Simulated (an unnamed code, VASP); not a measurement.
## Two plane-wave programs on GaP

```
Ga P
1.0
     1.83813    1.06125    6.89152
    -1.83813    1.06125    6.89152
     0.00000   -2.12249    6.89152
Ga P
2 2
Direct
  0.43598 0.43598 0.43598
  0.56402 0.56402 0.56402
  0.05804 0.05804 0.05804
  0.94196 0.94196 0.94196
```

Alike in both runs: task single point; functional LDA; k mesh 9 × 9 × 9; occupations gaussian, width 0.05 eV; no spin polarisation.

|  | VASP | unnamed code |
| --- | --- | --- |
| version | VASP 6.6.1 | unnamed code |
| potentials or method | VASP PAW LDA potentials, release 64 (Ga_d, P) | scalar-relativistic, plane waves, PAW |
| plane-wave cutoff (eV) | 520 | 420 |
| valence electrons in the cell | 36 | 36 |

|  | VASP | unnamed code | unnamed code less VASP |
| --- | --- | --- | --- |
| gap on the k mesh at the Fermi level (eV) | none | none | - |
| pressure (GPa) | -1.0 | -1.1 | -0.08 |
| traceless stress, the component that is largest in VASP (GPa) | -13.80 | -13.74 | +0.063 |
| rms of the force components (eV/Å) | 0.399 | 0.390 | -0.0095 |

The unnamed code warns that its potentials were made for another functional, while VASP's fit it. LDA's correlation is that of Perdew and Zunger in VASP and of Perdew and Wang (1992) in the unnamed code. Atom by atom the forces differ by 0.010 eV/Å (rms over components). A gap of «none» marks a metal or a gap that the smearing closes.

How long it took:

|  | VASP | unnamed code |
| --- | --- | --- |
| wall time | not given | 7.7 s |
| run on | 1 core | 1 thread |
| processor | Intel Xeon 6975P-C (Granite Rapids) | Intel Xeon Platinum 8259CL (Skylake/Cascade Lake) |
| launch command | `mpirun -np 1 vasp_std > vasp.out` | `dft run input.yaml --threads 1 --pin off --max-ram 2048MiB --backend cpu --events-out ev --progress --plain --runs-dir out` |

Each time is that of a single run on a shared host, so it is rough. A run may also have computed things that aren't shown. The unnamed code was a development build. These times show the scale of the cost.
